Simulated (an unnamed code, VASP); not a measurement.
# Zr3TiB4: VASP beside the unnamed code

```
Zr Ti B
1.0
     3.32689    0.00000    0.00000
    -1.66345    2.88117    0.00000
     0.00000    0.00000   12.15215
Zr Ti B
3 1 4
Direct
  0.00000 0.00000 0.50000
  0.00000 0.00000 0.24384
  0.00000 0.00000 0.75616
  0.00000 0.00000 0.00000
  0.33333 0.66667 0.88711
  0.33333 0.66667 0.37209
  0.66667 0.33333 0.11289
  0.66667 0.33333 0.62791
```

Alike in both runs: functional PBE; k mesh 6 × 6 × 2; occupations gaussian, width 0.2 eV; no spin polarisation.

The unnamed code relaxed the structure, and its values are those at the end. VASP's run is a single point on that final structure, the one shown.

|  | VASP | unnamed code |
| --- | --- | --- |
| version | VASP 6.6.1 | unnamed code |
| potentials or method | VASP PAW PBE potentials, release 64 (Zr_sv, Ti_sv, B) | scalar-relativistic, plane waves, PAW |
| plane-wave cutoff (eV) | 500 | 420 |
| valence electrons in the cell | 60 | 60 |

The unnamed code gave:

| Quantity | Value |
| --- | --- |
| gap on the k mesh at the Fermi level (eV) | none |
| pressure (GPa) | 0.6 |
| rms of the force components (eV/Å) | 0.019 |

Question: What did VASP give for the same quantities?

Answer: gap on the k mesh at the Fermi level (eV): none; pressure (GPa): 0.7; rms of the force components (eV/Å): 0.017.

A gap of «none» marks a metal or a gap that the smearing closes. With one functional, cell and mesh, what is left measures potentials, basis and numerics.

The k mesh is coarse, so the values compare programs but aren't converged.

Run times:

- unnamed code: 15 s of wall time on 1 thread of an Intel Xeon 6975P-C (Granite Rapids), started by `dft run input.yaml --threads 1 --pin off --max-ram 2560MiB --backend cpu --events-out ev --progress --plain --runs-dir out`.

Each run was timed once on a shared host, so it is rough. The unnamed code's time covers its whole relaxation, of 7 steps. The unnamed code was a development build. These times show the scale of the cost.
